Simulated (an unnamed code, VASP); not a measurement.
# KMn4As3: VASP beside the unnamed code

Contents of POSCAR:

```
KMn4As3
1.0
    4.0313950000      0.0000000000      0.0000000000
   -2.0156980000      3.4912950000      0.0000000000
   -2.0156980000      1.1637650000     10.9213370000
K Mn As
1 4 3
Direct
    0.5000000000      0.5000000000      0.5000000000
    0.0902700000      0.9097300000      0.2708100000
    0.9097300000      0.0902700000      0.7291900000
    0.3017700000      0.6982300000      0.9053100000
    0.6982300000      0.3017700000      0.0946900000
    0.2290400000      0.7709600000      0.6871200000
    0.7709600000      0.2290400000      0.3128800000
    0.0000000000      0.0000000000      0.0000000000
```

INCAR.step1

```
PREC = Accurate
ENCUT = 520
ISMEAR = -1
SIGMA = 0.1
LREAL = F
LASPH = T
NELM = 150
LMAXMIX = 4
LDAU = T
LDAUTYPE = 2
LDAUL = -1 2 -1
LDAUU = 0 8 0
LDAUJ = 0 0 0
NBANDS = 48
GGA = PE
ALGO = Normal
EDIFF = 1E-4
LWAVE = T
LCHARG = F
```

Contents of INCAR.step2:

```
PREC = Accurate
ENCUT = 520
EDIFF = 1E-7
ISMEAR = -1
SIGMA = 0.1
LREAL = F
LASPH = T
NELM = 150
ALGO = Normal
ISIF = 2
LWAVE = F
LCHARG = F
LMAXMIX = 4
LDAU = T
LDAUTYPE = 2
LDAUL = -1 2 -1
LDAUU = 0 8 0
LDAUJ = 0 0 0
LDAUPRINT = 1
METAGGA = R2SCAN
LMIXTAU = T
NBANDS = 48
ISTART = 1
```

File KPOINTS:

```
regular mesh
0
Gamma
  5 5 5
```

Input for the unnamed code:

```yaml
crystal:
  lattice:
    - [4.031395, 0.0, 0.0]
    - [-2.015698, 3.491295, 0.0]
    - [-2.015698, 1.163765, 10.921337]
  atoms:
    - { symbol: K, position: [0.5, 0.5, 0.5] }
    - { symbol: Mn, position: [0.09027, 0.90973, 0.27081] }
    - { symbol: Mn, position: [0.90973, 0.09027, 0.72919] }
    - { symbol: Mn, position: [0.30177, 0.69823, 0.90531] }
    - { symbol: Mn, position: [0.69823, 0.30177, 0.09469] }
    - { symbol: As, position: [0.22904, 0.77096, 0.68712] }
    - { symbol: As, position: [0.77096, 0.22904, 0.31288] }
    - { symbol: As, position: [0.0, 0.0, 0.0] }
  symmetry: { tolerance: 0.0003 }
kpoints:
  mp_grid: { grid: [5, 5, 5], shift: [0, 0, 0] }
magnetization:
  spin_polarized: false
scf:
  occupations: { method: fermi_dirac }
  convergence: { dr2_threshold: 1.0e-11 }
hamiltonian:
  pseudopotentials: { kind: paw }
  xc: r2scan
  hubbard: { sites: [{ species: Mn, l: d, u_eff: 8.0 }], double_counting: fll }
basis:
  ecutwfc: 500
  xc_grid: 3
output:
  forces: true
  stress: true
  eigenvalues: true
```

Alike in both runs: task single point; functional r2SCAN; k mesh 5 × 5 × 5; no spin polarisation; Hubbard terms Mn d U = 8.0 eV.

```csv
,VASP,unnamed code
version,VASP 6.6.1,unnamed code
potentials or method,"VASP PAW PBE potentials, release 64 (K_sv, Mn_pv, As)",PAW plane waves
plane-wave cutoff (eV),520,500
occupations,"fermi-dirac, width 0.1 eV",fermi-dirac
valence electrons in the cell,76,114
```

|  | VASP | unnamed code | unnamed code less VASP |
| --- | --- | --- | --- |
| gap on the k mesh at the Fermi level (eV) | none | none | - |
| pressure (GPa) | -4.9 | 13.2 | +18.12 |
| traceless stress, the component that is largest in VASP (GPa) | -0.90 | -4.75 | -3.845 |
| rms of the force components (eV/Å) | 0.731 | 0.497 | -0.2344 |

VASP's potentials were made for PBE, not for r2SCAN. The programs project onto different local orbitals, so the same U acts differently, and such runs can settle in different states. Atom by atom the forces differ by 0.791 eV/Å (rms over components). A gap of «none» marks a metal or a gap that the smearing closes. VASP's potentials hold 76 valence electrons a cell and the unnamed code's 114, so a difference there can come from the potentials and not from the codes. The unnamed code's warnings: filled band counts differ across k points, structure snapped to symmetry.

The k mesh is coarse, so the values compare programs but aren't converged.

How long it took:

|  | VASP | unnamed code |
| --- | --- | --- |
| wall time | not given | 44 s |
| run on | 1 core | 1 thread |
| processor | virtual AMD Turin | Intel Xeon 6975P-C (Granite Rapids) |
| launch command | `mpirun -np 1 vasp_std > vasp.out` | `dft run input.yaml --threads 1 --pin off --max-ram 2560MiB --backend cpu --events-out ev --progress --plain --runs-dir out` |

Each time is that of a single run on a host shared with other jobs, which can slow it. A time includes anything else that the run computed. The unnamed code was a development build.
